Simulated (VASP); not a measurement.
Write the native input for VASP 6.6.1 that does the following.

| Item | Value |
| --- | --- |
| Task | single point |
| Functional | RPBE |
| Potentials or basis | VASP PAW PBE potentials, release 64 (Au) |
| Cutoff | 500 eV |
| k mesh | 18 × 18 × 18 |
| Occupations | gaussian, width 0.1 eV |
| Spin | no spin polarisation |
| Dipole correction | no |
| Further INCAR settings | ALGO = Normal; EDIFF = 1e-06; NBANDS = 12 |

The structure of Au lies in POSCAR:

```
Au
1.0
    0.0000000000      2.0990001194      2.0990001194
    2.0990001194      0.0000000000      2.0990001194
    2.0990001194      2.0990001194      0.0000000000
Au
1
Direct
    0.0000000000      0.0000000000      0.0000000000
```

These files were run (other wordings do the same):

INCAR

```
SYSTEM = Au
ALGO = Normal
EDIFF = 1E-6
ENCUT = 500
GGA = RP
GGA_COMPAT = .False.
ISIF = 2
ISMEAR = 0
LASPH = .True.
LCHARG = .False.
LREAL = .False.
LWAVE = .False.
NBANDS = 12
NELM = 120
PREC = Accurate
SIGMA = 0.1
```

KPOINTS

```
k-points
0
Gamma
  18 18 18
  0 0 0
```

Potentials or basis: VASP PAW PBE potentials, release 64 (Au).

The run is started by

```sh
$ cat potpaw_PBE.64/Au/POTCAR > POTCAR
$ mpirun -np 1 vasp_std > vasp.out
```

Results of the run:

```
Pressure               : -0.2 GPa
Band gap on the k mesh : zero (an odd number of electrons rules out a gap without spin polarisation)
```

Caveat: the PAW data sets were made with another functional, which shifts forces and pressure a little; spin-orbit coupling is left out, which moves the levels of the heavy elements.

Run time: 24 s on 1 thread of Intel Xeon 8481C (shared host), peak memory 0.17 GiB.
